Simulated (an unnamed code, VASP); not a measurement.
**One calculation of Hf3Ta2F, two programs**

```
Hf Ta F
1.0
     2.68678    1.55122    4.11092
    -2.68678    1.55122    4.11092
     0.00000   -3.10243    4.11092
Hf Ta F
3 2 1
Cartesian
  -1.3434 0.7756 2.0555
  1.3434 0.7756 2.0555
  0.0000 -1.5512 2.0555
  0.0000 0.0000 7.7355
  0.0000 0.0000 4.5973
  0.0000 0.0000 0.0000
```

Change from the starting cell: species swapped into the Tb2FeCo3 type (R-3m, No. 166).

Alike in both runs: task single point; functional PBE; k mesh 6 × 6 × 6; occupations gaussian, width 0.1 eV; collinear spin.

|  | VASP | unnamed code |
| --- | --- | --- |
| version | VASP 6.6.1 | unnamed code |
| potentials or method | VASP PAW PBE potentials, release 64 (Hf_pv, Ta_pv, F) | scalar-relativistic, plane waves, PAW |
| plane-wave cutoff (eV) | 520 | 420 |
| valence electrons in the cell | 59 | 111 |

```tsv
	VASP	unnamed code	unnamed code less VASP
gap on the k mesh at the Fermi level (eV)	none	none	-
pressure (GPa)	15.1	15.7	+0.62
traceless stress, the component that is largest in VASP (GPa)	-13.56	-13.56	+0.006
rms of the force components (eV/Å)	0.295	0.296	0.0000
net moment per atom (μB)	0.00	0.00	0.000
```

Atom by atom the forces differ by 0.000 eV/Å (rms over components). A gap of «none» marks a metal or a gap that the smearing closes. VASP's potentials hold 59 valence electrons a cell and the unnamed code's 111, so a difference there can come from the potentials and not from the codes. The unnamed code's warnings: seeded moment not kept.

Neither program's run includes spin-orbit coupling.

How long it took:

|  | VASP | unnamed code |
| --- | --- | --- |
| wall time | not given | 70 s |
| run on | 1 core | 1 thread |
| processor | Intel Xeon Platinum 8259CL (Skylake/Cascade Lake) | Arm Neoverse V1 |
| launch command | `mpirun -np 1 vasp_std > vasp.out` | `dft run input.yaml --threads 1 --pin off --max-ram 2560MiB --backend cpu --events-out ev --progress --plain --runs-dir out` |

Each time is that of a single run on a shared host, so it is rough. A time includes anything else that the run computed. The unnamed code was a development build. These times show the scale of the cost.
